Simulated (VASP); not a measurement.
# Ru (P6_3/mmc) in VASP: settings compared, part 2 of 2

VASP 6.6.1.

## Step 3: Single point, LDA, non-collinear spin, zero start, spin-orbit coupling

This run uses another cell than the first one, of 13.03 Å³/atom.

File INCAR:

```
ALGO = Normal
EDIFF = 1E-6
ENCUT = 560
GGA_COMPAT = F
ISIF = 2
ISMEAR = -1
LASPH = T
LCHARG = F
LMAXMIX = 4
LORBIT = 11
LORBMOM = T
LREAL = F
LSORBIT = T
LWAVE = F
MAGMOM = 0 0 0 0 0 0
NBANDS = 44
NELM = 200
PREC = Accurate
SIGMA = 0.05
```

File KPOINTS:

```
k-points
0
Gamma
  11 11 6
```

File POSCAR:

```
Ru
1.0
    2.6692306523      0.0000000000      0.0000000000
   -1.3346153261      2.3116215535      0.0000000000
    0.0000000000      0.0000000000      4.2240293924
Ru
2
Direct
    0.6666666667      0.3333333333      0.7500000000
    0.3333333333      0.6666666667      0.2500000000
```

Potentials or basis: VASP PAW LDA potentials, release 64 (Ru_sv).

Started as:

```sh
cat potpaw_LDA.64/Ru_sv/POTCAR > POTCAR
mpirun -np 1 vasp_ncl > vasp.out
```

OUTCAR:

```text
EDIFF = 1E-6
   ENCUT = 560
   ISIF = 2
   ISMEAR = -1
   LASPH = T
   LORBIT = 11
   LREAL = F
   LSORBIT = T
   NELM = 200
   PREC = Accurate

 ion  position               nearest neighbor table
   1  0.667  0.333  0.750-   2 2.61   2 2.61   2 2.61   2 2.61   2 2.61   2 2.61
   2  0.333  0.667  0.250-   1 2.61   1 2.61   1 2.61   1 2.61   1 2.61   1 2.61

  LATTYP: Found a hexagonal cell.
 ALAT       =     2.6692306523
 C/A-ratio  =     1.5824894671

  Lattice vectors:

 A1 = (   2.6692306523,   0.0000000000,   0.0000000000)
 A2 = (  -1.3346153261,   2.3116215535,   0.0000000000)
 A3 = (   0.0000000000,   0.0000000000,   4.2240293924)

Analysis of symmetry for initial positions (statically):
=====================================================================
 Subroutine PRICEL returns:
 Original cell was already a primitive cell.

 Routine SETGRP: Setting up the symmetry group for a
 hexagonal supercell.

 Subroutine GETGRP returns: Found 24 space group operations
 (whereof 12 operations were pure point group operations)
 out of a pool of 24 trial point group operations.

The static configuration has the point symmetry D_3d.
 The point group associated with its full space group is D_6h.

Analysis of symmetry for dynamics (positions and initial velocities):
=====================================================================
 Subroutine PRICEL returns:
 Original cell was already a primitive cell.

 Routine SETGRP: Setting up the symmetry group for a
 hexagonal supercell.

 Subroutine GETGRP returns: Found 24 space group operations
 (whereof 12 operations were pure point group operations)
 out of a pool of 24 trial point group operations.

The dynamic configuration has the point symmetry D_3d.
 The point group associated with its full space group is D_6h.

Analysis of structural, dynamic, and magnetic symmetry:
=====================================================================
 Subroutine PRICEL returns:
 Original cell was already a primitive cell.

 Routine SETGRP: Setting up the symmetry group for a
 hexagonal supercell.

 Subroutine GETGRP returns: Found 24 space group operations
 (whereof 12 operations were pure point group operations)
 out of a pool of 24 trial point group operations.

The overall configuration has the point symmetry D_3d.
 The point group associated with its full space group is D_6h.

 Subroutine INISYM returns: Found 24 space group operations
 (whereof 12 operations are pure point group operations),
 and found     1 'primitive' translations

----------------------------------------------------------------------------------------

                                     Primitive cell

  volume of cell :      26.0633

  direct lattice vectors                    reciprocal lattice vectors
     2.669230652  0.000000000  0.000000000     0.374639786  0.216298381  0.000000000
    -1.334615326  2.311621554  0.000000000     0.000000000  0.432596762  0.000000000
     0.000000000  0.000000000  4.224029392     0.000000000  0.000000000  0.236740777

  length of vectors
     2.669230652  2.669230652  4.224029392     0.432596762  0.432596762  0.236740777

[... 1268 lines left out ...]
 [... further k-points ...]
[... 5 lines left out ...]
  --------------------------------------------------------------------------------------
  -------------------------------------------------------------------------------------
  Total        0.3690997      0.3690997      0.3802506      0.0000000      0.0000000      0.0000000
  in kB       22.6894771     22.6894771     23.3749531      0.0000000      0.0000000      0.0000000
  external PRESSURE =      22.9179691 kB  Pullay stress =       0.0000000 kB

 VOLUME and BASIS-vectors are now :
 -----------------------------------------------------------------------------
  energy-cutoff  :      560.00
  volume of cell :       26.06
      direct lattice vectors                 reciprocal lattice vectors
     2.669230652  0.000000000  0.000000000     0.374639786  0.216298381  0.000000000
    -1.334615326  2.311621554  0.000000000     0.000000000  0.432596762  0.000000000
     0.000000000  0.000000000  4.224029392     0.000000000  0.000000000  0.236740777

 POSITION                                       TOTAL-FORCE (eV/Angst)
 -----------------------------------------------------------------------------------
      1.33462      0.77054      3.16802        -0.000000     -0.000000     -0.000000
     -0.00000      1.54108      1.05601         0.000000      0.000000      0.000000
 -----------------------------------------------------------------------------------
    total drift:                               -0.000000      0.000000     -0.000000

  FREE ENERGIE OF THE ION-ELECTRON SYSTEM (eV)
  ---------------------------------------------------
  free  energy   TOTEN  =       -21.6936116066 eV

  energy  without entropy=      -21.6780138987  energy(sigma->0) =      -21.68581275

 orbital moment (x)

 # of ion     p       d       tot
 ----------------------------------------
  1         0.000  -0.000  -0.000
  2         0.000  -0.000  -0.000
 ----------------------------------------
            0.000  -0.000  -0.000

 orbital moment (y)

 # of ion     p       d       tot
 ----------------------------------------
  1         0.000  -0.000  -0.000
  2        -0.000  -0.000  -0.000
 ----------------------------------------
            0.000  -0.000  -0.000

 orbital moment (z)

 # of ion     p       d       tot
 ----------------------------------------
  1         0.000   0.000   0.000
  2         0.000   0.000   0.000
 ----------------------------------------
            0.000   0.000   0.000

 Spin-Orbit-Coupling matrix elements

 Ion:    1  E_soc:     -0.2980415
 l=   1
     0.0000000    -0.0416331    -0.0416682
    -0.0416331     0.0000000    -0.0416331
    -0.0416682    -0.0416331     0.0000000
 l=   2
     0.0000000    -0.0016331     0.0000000    -0.0016331    -0.0065202
    -0.0016331     0.0000000    -0.0046823    -0.0016690    -0.0016331
     0.0000000    -0.0046823     0.0000000    -0.0046823     0.0000000
    -0.0016331    -0.0016690    -0.0046823     0.0000000    -0.0016331
    -0.0065202    -0.0016331     0.0000000    -0.0016331     0.0000000
 l=   3
     0.0000000     0.0000000     0.0000000     0.0000000     0.0000000     0.0000000     0.0000000
     0.0000000     0.0000000     0.0000000     0.0000000     0.0000000     0.0000000     0.0000000
     0.0000000     0.0000000     0.0000000     0.0000000     0.0000000     0.0000000     0.0000000
     0.0000000     0.0000000     0.0000000     0.0000000     0.0000000     0.0000000     0.0000000
     0.0000000     0.0000000     0.0000000     0.0000000     0.0000000     0.0000000     0.0000000
     0.0000000     0.0000000     0.0000000     0.0000000     0.0000000     0.0000000     0.0000000
     0.0000000     0.0000000     0.0000000     0.0000000     0.0000000     0.0000000     0.0000000

 Ion:    2  E_soc:     -0.2980415
 l=   1
     0.0000000    -0.0416331    -0.0416682
    -0.0416331     0.0000000    -0.0416331
    -0.0416682    -0.0416331     0.0000000
 l=   2
     0.0000000    -0.0016331     0.0000000    -0.0016331    -0.0065202
    -0.0016331     0.0000000    -0.0046823    -0.0016690    -0.0016331
     0.0000000    -0.0046823     0.0000000    -0.0046823     0.0000000
    -0.0016331    -0.0016690    -0.0046823     0.0000000    -0.0016331
    -0.0065202    -0.0016331     0.0000000    -0.0016331     0.0000000
 l=   3
     0.0000000     0.0000000     0.0000000     0.0000000     0.0000000     0.0000000     0.0000000
     0.0000000     0.0000000     0.0000000     0.0000000     0.0000000     0.0000000     0.0000000
     0.0000000     0.0000000     0.0000000     0.0000000     0.0000000     0.0000000     0.0000000
     0.0000000     0.0000000     0.0000000     0.0000000     0.0000000     0.0000000     0.0000000
     0.0000000     0.0000000     0.0000000     0.0000000     0.0000000     0.0000000     0.0000000
     0.0000000     0.0000000     0.0000000     0.0000000     0.0000000     0.0000000     0.0000000
     0.0000000     0.0000000     0.0000000     0.0000000     0.0000000     0.0000000     0.0000000

 total charge

# of ion       s       p       d       tot
------------------------------------------
    1        2.235   6.124   5.324  13.683
    2        2.235   6.124   5.324  13.683
--------------------------------------------------
tot          4.469  12.248  10.648  27.366

 magnetization (x)

# of ion       s       p       d       tot
------------------------------------------
    1        0.000   0.000  -0.000  -0.000
    2        0.000   0.000  -0.000  -0.000
--------------------------------------------------
tot          0.000   0.000  -0.000  -0.000

 magnetization (y)

# of ion       s       p       d       tot
------------------------------------------
    1        0.000  -0.000   0.000   0.000
    2        0.000  -0.000   0.000   0.000
--------------------------------------------------
tot          0.000  -0.000   0.000   0.000

 magnetization (z)

# of ion       s       p       d       tot
------------------------------------------
    1        0.000   0.000   0.000   0.000
    2        0.000   0.000   0.000   0.000
--------------------------------------------------
tot          0.000   0.000   0.000   0.000
```

Wall time 74 s (1 thread of Intel Xeon Platinum 8488C (Sapphire Rapids), shared host); peak memory 0.26 GiB.

What came out:

```
Free energy                                           : -21.6936 eV
Pressure                                              : 2.3 GPa
Net moment                                            : 0.00 μB per cell
Valence electrons inside the program's atomic spheres : Ru 13.68
```

Moments on the atoms (μB; x, y, z):
```
Ru  0.00 0.00 0.00
Ru  0.00 0.00 0.00
```
